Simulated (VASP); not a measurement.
# MgSe (I4/mmm) in VASP: single point with PBE

Aim: the single point of MgSe with PBE.

Program: VASP 6.6.1. These are calculated values, not measurements. Logs are shortened: lines on timing, memory, paths and dates and some standing lists are left out, and cuts for length are marked.

## 1. The cell of the first run

Symmetry: I4/mmm, No. 139, tetragonal system. The conventional cell has a = 4.028 Å, b = 4.028 Å, c = 5.403 Å, α = 90.00°, β = 90.00°, γ = 90.00°. Mg (site symmetry 4/mmm) has 6 Se at 2.70 to 2.85 Å within 3.6 Å. Se (site symmetry 4/mmm) has 6 Mg at 2.70 to 2.85 Å within 3.6 Å.

## 2. Single point, PBE, non-collinear spin, zero start, spin-orbit coupling

INCAR reads:

```
SYSTEM = MgSe
PREC = Accurate
ENCUT = 600
EDIFF = 1E-6
ISMEAR = 0
SIGMA = 0.02
LREAL = .False.
LASPH = .True.
NELM = 200
ALGO = Normal
ISIF = 2
LWAVE = .False.
LCHARG = .True.
MAGMOM = 0 0 0 0 0 0 0 0 0 0 0 0
LORBIT = 11
LSORBIT = .True.
GGA_COMPAT = .False.
LORBMOM = .True.
GGA = PE
LVHAR = .True.
NBANDS = 30
```

KPOINTS reads:

```
regular mesh
0
Gamma
  6 6 4
  0 0 0
```

POSCAR reads:

```
MgSe
1.0
    4.0276379069      0.0000000000      0.0000000000
    0.0000000000      4.0276379069      0.0000000000
    0.0000000000      0.0000000000      5.4032669536
Mg Se
2 2
Direct
    0.0000000000      0.0000000000      0.0000000000
    0.5000000000      0.5000000000      0.5000000000
    0.5000000000      0.5000000000      0.0000000000
    0.0000000000      0.0000000000      0.5000000000
```

Potentials or basis: VASP PAW PBE potentials, release 64 (Mg, Se).

Launch:

```sh
$ cat potpaw_PBE.64/Mg/POTCAR potpaw_PBE.64/Se/POTCAR > POTCAR
$ mpirun -np 1 vasp_ncl > vasp.out
```

OUTCAR:

```text
SYSTEM = MgSe
   PREC = Accurate
   ENCUT = 600
   EDIFF = 1E-6
   ISMEAR = 0
   LREAL = .False.
   LASPH = .True.
   NELM = 200
   ISIF = 2
   LORBIT = 11
   LSORBIT = .True.
   GGA = PE

 ion  position               nearest neighbor table
   1  0.000  0.000  0.000-   4 2.70   4 2.70   3 2.85   3 2.85   3 2.85   3 2.85
   2  0.500  0.500  0.500-   3 2.70   3 2.70   4 2.85   4 2.85   4 2.85   4 2.85
   3  0.500  0.500  0.000-   2 2.70   2 2.70   1 2.85   1 2.85   1 2.85   1 2.85
   4  0.000  0.000  0.500-   1 2.70   1 2.70   2 2.85   2 2.85   2 2.85   2 2.85

  LATTYP: Found a simple tetragonal cell.
 ALAT       =     4.0276379069
 C/A-ratio  =     1.3415473482

  Lattice vectors:

 A1 = (   4.0276379069,   0.0000000000,   0.0000000000)
 A2 = (   0.0000000000,   4.0276379069,   0.0000000000)
 A3 = (   0.0000000000,   0.0000000000,   5.4032669536)

Analysis of symmetry for initial positions (statically):
=====================================================================
 Subroutine PRICEL returns following result:

  LATTYP: Found a body centered tetragonal cell.
 ALAT       =     4.0276379069
 C/A-ratio  =     1.3415473482
[... 12 lines left out ...]
 Subroutine GETGRP returns: Found 16 space group operations
 (whereof 16 operations were pure point group operations)
 out of a pool of 16 trial point group operations.

The static configuration has the point symmetry D_4h.

Analysis of symmetry for dynamics (positions and initial velocities):
=====================================================================
 Subroutine PRICEL returns following result:

  LATTYP: Found a body centered tetragonal cell.
 ALAT       =     4.0276379069
 C/A-ratio  =     1.3415473482
[... 12 lines left out ...]
 Subroutine GETGRP returns: Found 16 space group operations
 (whereof 16 operations were pure point group operations)
 out of a pool of 16 trial point group operations.

The dynamic configuration has the point symmetry D_4h.

Analysis of structural, dynamic, and magnetic symmetry:
=====================================================================
 Subroutine PRICEL returns following result:

  LATTYP: Found a body centered tetragonal cell.
 ALAT       =     4.0276379069
 C/A-ratio  =     1.3415473482
[... 12 lines left out ...]
 Subroutine GETGRP returns: Found 16 space group operations
 (whereof 16 operations were pure point group operations)
 out of a pool of 16 trial point group operations.

The overall configuration has the point symmetry D_4h.

 Subroutine INISYM returns: Found 16 space group operations
 (whereof 16 operations are pure point group operations),
 and found     2 'primitive' translations

----------------------------------------------------------------------------------------

                                     Primitive cell

  volume of cell :      43.8255

  direct lattice vectors                    reciprocal lattice vectors
    -2.013818953 -2.013818953 -2.701633477    -0.000000000 -0.248284484 -0.185073217
     2.013818953  2.013818953 -2.701633477     0.248284484 -0.000000000 -0.185073217
     2.013818953 -2.013818953  2.701633477     0.248284484 -0.248284484  0.000000000

  length of vectors
     3.925526334  3.925526334  3.925526334     0.309672861  0.309672861  0.351127285

  position of ions in fractional coordinates (direct lattice)
     0.000000000  0.000000000  0.000000000
     0.500000000  0.500000000  0.000000000

  ion indices of the primitive-cell ions
   primitive index   ion index
                 1           1
                 2           4

----------------------------------------------------------------------------------------

 KPOINTS: regular mesh

Automatic generation of k-mesh.
 Grid dimensions read from file:
 generate k-points for:    6    6    4

 Generating k-lattice:

  Cartesian coordinates                     Fractional coordinates (reciprocal lattice)
[... 107 lines left out ...]
  ext. energy  EPLUGINS =         0.00000000
  ---------------------------------------------------
  free energy    TOTEN  =       -14.94482852 eV

  energy without entropy =      -14.94482852  energy(sigma->0) =      -14.94482852

 E-fermi :   2.9134     XC(G=0):  -9.1697

 val. band max:        2.8091290769   @ k =   0.0000   0.0000   0.0000
 cond. band min:       4.1470207421   @ k =   0.0000   0.0000   0.0000
 fundamental gap:      1.3378916652
 Fermi energy:         2.9134093031

 k-point     1 :       0.0000    0.0000    0.0000
  band No.  band energies     occupation
      1      -9.9509      1.00000
      2      -9.9509      1.00000
      3      -8.6462      1.00000
      4      -8.6462      1.00000
      5      -1.2596      1.00000
      6      -1.2596      1.00000
[... 733 lines left out ...]
     27       8.8893      0.00000
     28       8.8893      0.00000

 [... further k-points ...]

 [bands above 28 left out]

------------------------ aborting loop because EDIFF is reached ----------------------------------------

  FORCE on cell =-STRESS in cart. coord.  units (eV):
  Direction    XX          YY          ZZ          XY          YZ          ZX
  --------------------------------------------------------------------------------------
  -------------------------------------------------------------------------------------
  Total       -1.9477700     -1.9477700     -0.0634636      0.0000000      0.0000000      0.0000000
  in kB      -35.6033609    -35.6033609     -1.1600532      0.0000000      0.0000000      0.0000000
  external PRESSURE =     -24.1222583 kB  Pullay stress =       0.0000000 kB

 VOLUME and BASIS-vectors are now :
 -----------------------------------------------------------------------------
  energy-cutoff  :      600.00
  volume of cell :       87.65
      direct lattice vectors                 reciprocal lattice vectors
     4.027637907  0.000000000  0.000000000     0.248284484  0.000000000  0.000000000
     0.000000000  4.027637907  0.000000000     0.000000000  0.248284484  0.000000000
     0.000000000  0.000000000  5.403266954     0.000000000  0.000000000  0.185073217

 POSITION                                       TOTAL-FORCE (eV/Angst)
 -----------------------------------------------------------------------------------
      0.00000      0.00000      0.00000         0.000000      0.000000     -0.000000
      2.01382      2.01382      2.70163        -0.000000     -0.000000      0.000000
      2.01382      2.01382      0.00000        -0.000000     -0.000000     -0.000000
      0.00000      0.00000      2.70163         0.000000      0.000000     -0.000000
 -----------------------------------------------------------------------------------
    total drift:                                0.000000     -0.000000      0.000000

  FREE ENERGIE OF THE ION-ELECTRON SYSTEM (eV)
  ---------------------------------------------------
  free  energy   TOTEN  =       -14.9448285233 eV

  energy  without entropy=      -14.9448285233  energy(sigma->0) =      -14.94482852

 orbital moment (x)

 # of ion     p       d       tot
 ----------------------------------------
  1         0.000  -0.000   0.000
  2         0.000  -0.000   0.000
  3         0.000  -0.000   0.000
  4         0.000  -0.000   0.000
 ----------------------------------------
            0.000  -0.000   0.000

 orbital moment (y)

 # of ion     p       d       tot
 ----------------------------------------
  1         0.000   0.000   0.000
  2         0.000  -0.000   0.000
  3        -0.000   0.000  -0.000
  4        -0.000   0.000  -0.000
 ----------------------------------------
           -0.000   0.000  -0.000

 orbital moment (z)

 # of ion     p       d       tot
 ----------------------------------------
  1         0.000   0.000   0.000
  2         0.000   0.000   0.000
  3         0.000  -0.000  -0.000
  4         0.000   0.000   0.000
 ----------------------------------------
            0.000   0.000   0.000

 Spin-Orbit-Coupling matrix elements

 Ion:    1  E_soc:     -0.0000617
 l=   1
     0.0000000    -0.0000105    -0.0000096
    -0.0000105     0.0000000    -0.0000105
    -0.0000096    -0.0000105     0.0000000
 l=   2
     0.0000000    -0.0000000     0.0000000    -0.0000000    -0.0000001
    -0.0000000     0.0000000    -0.0000001     0.0000000     0.0000000
     0.0000000    -0.0000001     0.0000000    -0.0000001     0.0000000
    -0.0000000     0.0000000    -0.0000001     0.0000000     0.0000000
    -0.0000001     0.0000000     0.0000000     0.0000000     0.0000000
 l=   3
     0.0000000     0.0000000     0.0000000     0.0000000     0.0000000     0.0000000     0.0000000
     0.0000000     0.0000000     0.0000000     0.0000000     0.0000000     0.0000000     0.0000000
     0.0000000     0.0000000     0.0000000     0.0000000     0.0000000     0.0000000     0.0000000
     0.0000000     0.0000000     0.0000000     0.0000000     0.0000000     0.0000000     0.0000000
[... 49 lines left out ...]
 l=   2
     0.0000000    -0.0000007     0.0000000    -0.0000007    -0.0000021
    -0.0000007     0.0000000    -0.0000018    -0.0000006    -0.0000004
     0.0000000    -0.0000018     0.0000000    -0.0000018     0.0000000
    -0.0000007    -0.0000006    -0.0000018     0.0000000    -0.0000004
    -0.0000021    -0.0000004     0.0000000    -0.0000004     0.0000000
 l=   3
     0.0000000     0.0000000     0.0000000     0.0000000     0.0000000     0.0000000     0.0000000
     0.0000000     0.0000000     0.0000000     0.0000000     0.0000000     0.0000000     0.0000000
     0.0000000     0.0000000     0.0000000     0.0000000     0.0000000     0.0000000     0.0000000
     0.0000000     0.0000000     0.0000000     0.0000000     0.0000000     0.0000000     0.0000000
     0.0000000     0.0000000     0.0000000     0.0000000     0.0000000     0.0000000     0.0000000
     0.0000000     0.0000000     0.0000000     0.0000000     0.0000000     0.0000000     0.0000000
     0.0000000     0.0000000     0.0000000     0.0000000     0.0000000     0.0000000     0.0000000

 total charge

# of ion       s       p       d       tot
------------------------------------------
    1        0.137   0.108   0.028   0.274
    2        0.137   0.108   0.028   0.274
    3        1.436   2.465   0.010   3.911
    4        1.436   2.465   0.010   3.911
--------------------------------------------------
tot          3.146   5.147   0.076   8.369

 magnetization (x)

# of ion       s       p       d       tot
------------------------------------------
    1        0.000  -0.000  -0.000  -0.000
    2        0.000   0.000  -0.000  -0.000
    3       -0.000   0.000   0.000  -0.000
    4        0.000   0.000  -0.000  -0.000
--------------------------------------------------
tot         -0.000  -0.000  -0.000  -0.000

 magnetization (y)

# of ion       s       p       d       tot
------------------------------------------
    1        0.000   0.000   0.000   0.000
    2        0.000   0.000  -0.000  -0.000
    3       -0.000   0.000  -0.000  -0.000
    4       -0.000   0.000   0.000  -0.000
--------------------------------------------------
tot         -0.000   0.000  -0.000  -0.000

 magnetization (z)

# of ion       s       p       d       tot
------------------------------------------
    1        0.000   0.000   0.000   0.000
    2       -0.000  -0.000   0.000  -0.000
    3       -0.000   0.000   0.000   0.000
    4        0.000   0.000  -0.000   0.000
--------------------------------------------------
tot          0.000   0.000   0.000   0.000
```

It took 3.9 min on 1 thread of Oxide Virtual Turin-like, shared host; peak memory 0.45 GiB.

Results:

- Free energy: -14.9448 eV
- Pressure: -2.4 GPa
- Net moment: 0.00 μB per cell
- Valence electrons inside the program's atomic spheres: Mg 0.27; Se 3.91

Stress tensor (GPa, compression positive):
```
-3.56  0.00  0.00
 0.00 -3.56  0.00
 0.00  0.00 -0.12
```

Moments on the atoms (μB; x, y, z):
```
Mg  0.00 0.00 0.00
Mg  0.00 0.00 0.00
Se  0.00 0.00 0.00
Se  0.00 0.00 0.00
```
